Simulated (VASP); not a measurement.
Here is a VASP 6.6.1 calculation.

INCAR

```
PREC = Accurate ; ENCUT = 420
EDIFF = 1E-6 ; ISMEAR = 0
SIGMA = 0.05 ; LREAL = False
LASPH = True ; NELM = 120
ALGO = Normal ; ISIF = 2
LWAVE = False ; LCHARG = False
LDIPOL = True ; IDIPOL = 3
DIPOL = 0.5 0.5 0.361 ; GGA = PE
IVDW = 12 ; NBANDS = 16
GGA_COMPAT = False ; NELMDL = -8
```

The input KPOINTS:

```
Automatic mesh
0
Gamma
  9 9 1
```

File POSCAR:

```
BP
1.0
    3.2059828993      0.0000000000      0.0000000000
   -1.6029914496      2.7764626349      0.0000000000
    0.0000000000      0.0000000000     17.5000000000
B P
2 2
Direct
    0.3333333333      0.6666666667      0.2569708685
    0.3333333333      1.1666666666      0.4645573164
    0.6666666667      0.3333333334      0.2571428571
    0.6666666667      0.8333333333      0.4644148053
```

Potentials or basis: VASP PAW PBE potentials, release 64 (B, P).

Run with:

```sh
$ cat potpaw_PBE.64/B/POTCAR potpaw_PBE.64/P/POTCAR > POTCAR
$ mpirun -np 1 vasp_std > vasp.out
```

(1) What does it give for the dispersion energy per atom?

(2) Predict the band gap on the k mesh.

Results:

(1) -0.177 eV.

(2) 0.79 eV.

Caveat: the cell differs from its parent crystal (layers slid over each other, then relaxed in part); semilocal functionals underestimate gaps, and a narrow one can read as zero.

Timing: the PBE+D3(BJ) single point behind this (4 atoms in its input) took 1.7 min on one MPI rank of Intel Xeon 8481C. The host was shared with other jobs, which can slow a run.
